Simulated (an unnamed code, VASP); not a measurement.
# Two plane-wave programs on CoPtO2

```
Co Pt O
1.0
     1.40509    0.81123    5.89887
    -1.40509    0.81123    5.89887
     0.00000   -1.62246    5.89887
Co Pt O
1 1 2
Direct
  0.50000 0.50000 0.50000
  0.00000 0.00000 0.00000
  0.88776 0.88776 0.88776
  0.11224 0.11224 0.11224
```

Alike in both runs: functional PBEsol; k mesh 18 × 18 × 18; occupations gaussian, width 0.1 eV; no spin polarisation.

The unnamed code relaxed the structure, and its values are those at the end. VASP's run is a single point on that final structure, the one shown.

|  | VASP | unnamed code |
| --- | --- | --- |
| version | VASP 6.6.1 | unnamed code |
| potentials or method | VASP PAW PBE potentials, release 64 (Co, Pt, O) | scalar-relativistic, plane waves, PAW |
| plane-wave cutoff (eV) | 520 | 420 |
| valence electrons in the cell | 31 | 47 |

|  | VASP | unnamed code | unnamed code less VASP |
| --- | --- | --- | --- |
| gap on the k mesh at the Fermi level (eV) | none | none | - |
| pressure (GPa) | 0.1 | 0.0 | -0.10 |

VASP's potentials were made for PBE, not for PBEsol. A gap of «none» marks a metal or a gap that the smearing closes. The functional is the same, so the differences come from potentials, cutoffs and numerics. VASP's potentials hold 31 valence electrons a cell and the unnamed code's 47, so a difference there can come from the potentials and not from the codes.

Neither program's run includes spin-orbit coupling.

Run times:

- unnamed code: 273 s of wall time on 1 thread (processor not recorded), started by `dft run input.yaml --threads 1 --pin off --max-ram 3072MiB --backend cpu --events-out ev --progress --plain --runs-dir out`.

Each run was timed once on a shared host, so it is rough. The unnamed code's time covers its whole relaxation, of 8 steps. The unnamed code was a development build.
